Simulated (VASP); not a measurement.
# InRu2 (P-1) in VASP: single point with PBE

Aim: the single point of InRu2 with PBE.

Everything below comes from runs of VASP 6.6.1. Logs are shortened: lines on timing, memory, paths and dates and some standing lists are left out, and cuts for length are marked.

### Step 1. The cell of the first run

The typed cell holds 6 atoms: a = 2.828 Å, b = 5.967 Å, c = 6.240 Å, α = 76.19°, β = 89.49°, γ = 88.52°.

### Step 2. Single point, PBE

File INCAR:

```
PREC     = Accurate       # precision mode
ENCUT    = 520            # plane-wave cutoff, eV
EDIFF    = 1E-7           # SCF threshold, eV
ISMEAR   = 0              # smearing method
SIGMA    = 0.1            # smearing width, eV
LREAL    = F              # projectors in reciprocal space
LASPH    = T              # aspherical terms in the spheres
NELM     = 80             # most SCF steps
ALGO     = Fast           # electronic algorithm
ISIF     = 2              # what is computed and relaxed
LWAVE    = F              # write WAVECAR
LCHARG   = F              # write CHGCAR
GGA      = PE             # functional
NBANDS   = 50             # bands
```

File KPOINTS:

```
regular mesh
0
Gamma
  6 4 4
```

File POSCAR:

```
InRu2
1.0
    2.8277864527      0.0000000000      0.0000000000
    0.1544908194      5.9647975085      0.0000000000
    0.0553267886      1.4885558428      6.0594316142
In Ru
2 4
Direct
    0.5010224208      0.5505500863      0.2250950019
    0.4989775792      0.4494499137      0.7749049981
    0.0162478847      0.1937010756      0.5223622661
    0.0098828858      0.1384408149      0.1084976211
    0.9837521153      0.8062989244      0.4776377339
    0.9901171142      0.8615591851      0.8915023789
```

Potentials or basis: VASP PAW PBE potentials, release 64 (In_d, Ru_pv).

The run is started by

```
> cat potpaw_PBE.64/In_d/POTCAR potpaw_PBE.64/Ru_pv/POTCAR > POTCAR
> mpirun -np 1 vasp_std > vasp.out
```

OUTCAR:

```text
PREC = Accurate
   ENCUT = 520
   EDIFF = 1E-7
   ISMEAR = 0
   LREAL = F
   LASPH = T
   NELM = 80
   ISIF = 2
   GGA = PE

 ion  position               nearest neighbor table
   1  0.501  0.551  0.225-   6 2.82   6 2.82   5 2.82   5 2.82   3 2.84   3 2.85   2 3.01   4 3.05
                             4 3.09   2 3.34   4 3.65
   2  0.499  0.449  0.775-   4 2.82   4 2.82   3 2.82   3 2.82   5 2.84   5 2.85   1 3.01   6 3.05
                             6 3.09   1 3.34   6 3.65
   3  0.016  0.194  0.522-   5 2.40   6 2.66   4 2.68   2 2.82   2 2.82   1 2.84   1 2.85
   4  0.010  0.138  0.108-   6 2.37   5 2.66   3 2.68   2 2.82   2 2.82   1 3.05   1 3.09   1 3.65

   5  0.984  0.806  0.478-   3 2.40   4 2.66   6 2.68   1 2.82   1 2.82   2 2.84   2 2.85
   6  0.990  0.862  0.892-   4 2.37   3 2.66   5 2.68   1 2.82   1 2.82   2 3.05   2 3.09   2 3.65

  LATTYP: Found a triclinic cell.
 ALAT       =     5.9667978624
 B/A-ratio  =     1.0457598137
 C/A-ratio  =     0.4739202698
 COS(alpha) =     0.0088667035
 COS(beta)  =     0.0258917468
 COS(gamma) =     0.2387064301

  Lattice vectors:

 A1 = (   0.1544908194,   5.9647975085,   0.0000000000)
 A2 = (   0.0553267886,   1.4885558428,   6.0594316142)
 A3 = (   2.8277864527,   0.0000000000,   0.0000000000)

Analysis of symmetry for initial positions (statically):
=====================================================================
 Subroutine PRICEL returns:
 Original cell was already a primitive cell.

 Routine SETGRP: Setting up the symmetry group for a
 triclinic supercell.

 Subroutine GETGRP returns: Found  2 space group operations
 (whereof  2 operations were pure point group operations)
 out of a pool of  2 trial point group operations.

The static configuration has the point symmetry S_2 .

Analysis of symmetry for dynamics (positions and initial velocities):
=====================================================================
 Subroutine PRICEL returns:
 Original cell was already a primitive cell.

 Routine SETGRP: Setting up the symmetry group for a
 triclinic supercell.

 Subroutine GETGRP returns: Found  2 space group operations
 (whereof  2 operations were pure point group operations)
 out of a pool of  2 trial point group operations.

The dynamic configuration has the point symmetry S_2 .

 Subroutine INISYM returns: Found  2 space group operations
 (whereof  2 operations are pure point group operations),
 and found     1 'primitive' translations
[... 100 lines left out ...]
   LASPH  =      T    aspherical Exc in radial PAW
   ENCUT  =  520.0 eV  38.22 Ry    6.18 a.u.   5.26 11.09 11.60*2*pi/ulx,y,z
   NELM   =     80;   NELMIN=  2; NELMDL= -5     # of ELM steps
   EDIFF  = 0.1E-06   stopping-criterion for ELM
   LREAL  =      F    real-space projection
   EDIFFG = 0.1E-05   stopping-criterion for IOM
   NSW    =      0    number of steps for IOM
   IBRION =     -1    ionic relax: 0-MD 1-quasi-New 2-CG
   NFREE  =      0    steps in history (QN), initial steepest desc. (CG)
   ISIF   =      2    stress and relaxation
   ISYM   =      2    0-nonsym 1-usesym 2-fastsym
   POTIM  = 0.5000    time-step for ionic-motion
   TEBEG  =    0.0;   TEEND  =   0.0 temperature during run
   PSTRESS=    0.0 pullay stress
   NELECT =      82.0000    total number of electrons
   NUPDOWN=      -1.0000    fix difference up-down
   EMIN   =  10.00;   EMAX   =-10.00  energy-range for DOS
   EFERMI =   0.00;   METHOD = LEGACY
   ISMEAR =     0;   SIGMA  =   0.10  broadening in eV -4-tet -1-fermi 0-gaus
   EFERMI_NEDOS =   21; number of points for ismear=-14 and -15
   IALGO  =     68    algorithm
   IMIX   =      4    mixing-type and parameters
     AMIX     =   0.40;   BMIX     =  1.00
     AMIX_MAG =   1.60;   BMIX_MAG =  1.00
  volume/ion in A,a.u.               =      17.03       114.95
  Fermi-wavevector in a.u.,A,eV,Ry     =   1.521206  2.874663 31.484805  2.314068
  Thomas-Fermi vector in A             =   2.629953
   LORBIT       =      0    0 simple, 1 ext, 2 COOP (PROOUT), +10 PAW based schemes
   GGA     = PE    functional components
   LHFCALC =     F    Hartree Fock is set to
   AEXX    =    0.0000 exact exchange contribution
   IVDW    =     0    specifies the selected vdW correction
   LEPSILON=     F    determine dielectric tensor
   LRPA    =     F    only Hartree local field effects (RPA)
 non-spin polarized calculation
 RMM-DIIS sequential band-by-band and
 Gauss-broadening in eV      SIGMA  =   0.10
  energy-cutoff  :      520.00
  volume of cell :      102.21
 maximum number of plane-waves:      2772
 NGX is ok and might be reduce to    24
   NGX = 11   NGY = 23   NGZ = 23

 number of electron      82.0000002 magnetization

 Free energy of the ion-electron system (eV)
  ---------------------------------------------------
  ext. energy  EPLUGINS =         0.00000000
  ---------------------------------------------------
  free energy    TOTEN  =       -38.57905305 eV

  energy without entropy =      -38.53523998  energy(sigma->0) =      -38.55714651

 E-fermi :  10.5766     XC(G=0): -12.5702

 val. band max:       10.5706920760   @ k =   0.3333  -0.2500   0.2500
 cond. band min:      10.5785929587   @ k =   0.0000   0.5000   0.5000
 fundamental gap:      0.0079008827
 Fermi energy:        10.5765939895

 k-point     1 :       0.0000    0.0000    0.0000
  band No.  band energies     occupation
      1     -32.6354      2.00000
      2     -32.5122      2.00000
      3     -32.1886      2.00000
      4     -31.9122      2.00000
      5     -31.8352      2.00000
      6     -31.8171      2.00000
[... 1261 lines left out ...]
     49      15.1490      0.00000
     50      15.4605      0.00000

 [... further k-points ...]
[... 5 lines left out ...]
  --------------------------------------------------------------------------------------
  -------------------------------------------------------------------------------------
  Total        0.7607492     -1.0167014     -0.3590567     -0.0786332     -0.1249522     -0.2648301
  in kB       11.9255359    -15.9378530     -5.6285876     -1.2326566     -1.9587553     -4.1514874
  external PRESSURE =      -3.2136349 kB  Pullay stress =       0.0000000 kB

 VOLUME and BASIS-vectors are now :
 -----------------------------------------------------------------------------
  energy-cutoff  :      520.00
  volume of cell :      102.21
      direct lattice vectors                 reciprocal lattice vectors
     2.827786453  0.000000000  0.000000000     0.353633493 -0.009159259 -0.000978860
     0.154490819  5.964797509  0.000000000     0.000000000  0.167650285 -0.041184855
     0.055326789  1.488555843  6.059431614     0.000000000  0.000000000  0.165031981

 POSITION                                       TOTAL-FORCE (eV/Angst)
 -----------------------------------------------------------------------------------
      1.51429      3.61899      1.36395        -0.016033     -0.168136      0.104819
      1.52331      3.83437      4.69548         0.016033      0.168136     -0.104819
      0.10477      1.93295      3.16522        -0.104240     -0.371802     -0.131013
      0.05534      0.98728      0.65743        -0.060711      0.020127      0.044344
      2.93283      5.52040      2.89421         0.104240      0.371802      0.131013
      2.98227      6.46608      5.40200         0.060711     -0.020127     -0.044344
 -----------------------------------------------------------------------------------
    total drift:                                0.000000     -0.000000     -0.000000

  FREE ENERGIE OF THE ION-ELECTRON SYSTEM (eV)
  ---------------------------------------------------
  free  energy   TOTEN  =       -38.5790530466 eV

  energy  without entropy=      -38.5352399767  energy(sigma->0) =      -38.55714651
```

OSZICAR:

```text
N       E                     dE             d eps       ncg     rms          rms(c)
DAV:   1     0.112690557402E+04    0.11269E+04   -0.43822E+04  5352   0.220E+03
DAV:   2     0.668704466124E+02   -0.10600E+04   -0.10313E+04  5326   0.631E+02
[... 10 lines left out ...]
RMM:  13    -0.385790619791E+02   -0.44378E-04   -0.30477E-04  8078   0.848E-02    0.123E-01
RMM:  14    -0.385790475500E+02    0.14429E-04   -0.15344E-04  7354   0.627E-02    0.273E-02
RMM:  15    -0.385790526126E+02   -0.50626E-05   -0.68196E-05  8897   0.308E-02    0.329E-02
RMM:  16    -0.385790531992E+02   -0.58659E-06   -0.11220E-05  8230   0.128E-02    0.185E-02
RMM:  17    -0.385790529582E+02    0.24095E-06   -0.30131E-06  7262   0.786E-03    0.296E-03
RMM:  18    -0.385790530512E+02   -0.93027E-07   -0.10568E-06  5968   0.481E-03    0.805E-04
RMM:  19    -0.385790530466E+02    0.46457E-08   -0.34028E-07  4285   0.295E-03
   1 F= -.38579053E+02 E0= -.38557147E+02  d E =-.438131E-01
```

Wall time 7.8 min (1 thread of Intel Xeon Platinum 8488C (Sapphire Rapids), shared host); peak memory 0.36 GiB.

What came out:

| Quantity | Value |
| --- | --- |
| Free energy | -38.5791 eV |
| Pressure | -0.3 GPa |
| Largest force | 0.408 eV/Å |
| Band gap on the k mesh | zero (band 41 reaches 11.20 eV, above the bottom of band 42 at 10.33 eV) |

Forces in eV/Å, atoms in the order of the input:
```
In  -0.016 -0.168  0.105
In   0.016  0.168 -0.105
Ru  -0.104 -0.372 -0.131
Ru  -0.061  0.020  0.044
Ru   0.104  0.372  0.131
Ru   0.061 -0.020 -0.044
```

Stress tensor (GPa, compression positive):
```
 1.19 -0.12 -0.42
-0.12 -1.59 -0.20
-0.42 -0.20 -0.56
```

Levels at points of the mesh, in eV from the Fermi level:
| k point | band 39 | band 40 | band 41 | band 42 | band 43 | band 44 |
| --- | --- | --- | --- | --- | --- | --- |
| (0.00, 0.00, 0.00) | -1.19 | -0.73 | -0.07 | -0.05 | 0.16 | 0.27 |
| (0.50, 0.00, 0.00) | -0.27 | 0.24 | 0.59 | 0.60 | 1.36 | 1.50 |
| (0.00, 0.50, 0.00) | -0.92 | -0.03 | 0.03 | 0.19 | 0.29 | 0.31 |
| (0.50, 0.50, 0.00) | -0.53 | -0.33 | 0.32 | 1.06 | 1.33 | 1.78 |
| (0.00, 0.00, 0.50) | -0.75 | -0.49 | -0.07 | -0.07 | 0.33 | 0.56 |
| (0.50, 0.00, 0.50) | -0.32 | 0.22 | 0.28 | 0.83 | 1.51 | 1.53 |
| (0.00, 0.50, 0.50) | -0.97 | -0.76 | -0.65 | 0.00 | 0.05 | 0.29 |
| (0.50, 0.50, 0.50) | -0.28 | 0.27 | 0.48 | 0.63 | 0.81 | 1.59 |

Caveat: the k points lie up to 0.37 Å⁻¹ apart; spin-orbit coupling is left out, which moves the levels of the heavy elements.
